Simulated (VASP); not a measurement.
Runs of VASP 6.6.1 on BaHfO3. The structure is that of space group Pm-3m (No. 221), or close to it. The cells are those of the table. 

```tsv
level	cell	gap on the mesh (eV)	pressure (GPa)
PBE	a = 4.177 Å, 5 atoms	3.58	(b)
PBE	a = 4.248 Å, 5 atoms	3.47	-4.9
r2SCAN	a = 4.092 Å, 5 atoms	4.24	11.5
PBE	a = 4.289 Å, 5 atoms	3.41	-8.6
r2SCAN	a = 4.177 Å, 5 atoms	4.11	-0.7
r2SCAN	a = 4.135 Å, 5 atoms	(a)	4.9
PBE	a = 4.164 Å, 5 atoms	3.60	4.5
```

Alike in all rows: task single point; potentials or basis VASP PAW PBE potentials, release 64 (Ba_sv, Hf_pv, O); no spin polarisation; k mesh 6 × 6 × 6; cutoff (eV) 520; smearing gaussian 0.01 eV.

Task: Estimate the missing entries.

Result: (a) 4.18; (b) 2.8.

Caveats: spin-orbit coupling is left out, which moves the levels of the heavy elements; the cell stands under pressure (at least some runs); the PAW data sets were made with another functional, which shifts forces and pressure a little (at least some runs); the cell stands under tension (at least some runs).

A k mesh can miss the band edges, and the runs leave out spin-orbit coupling on Ba, Hf.

Wall time of the runs with 5 atoms in the input: PBE single point (4 runs), 23 to 27 s each; r2SCAN single point (3 runs), 86 s to 1.7 min each. They ran on one MPI rank of Intel Xeon 6975P-C (Granite Rapids). The times give a sense of scale, and aren't a controlled comparison. The hosts were shared, so the times are rough.
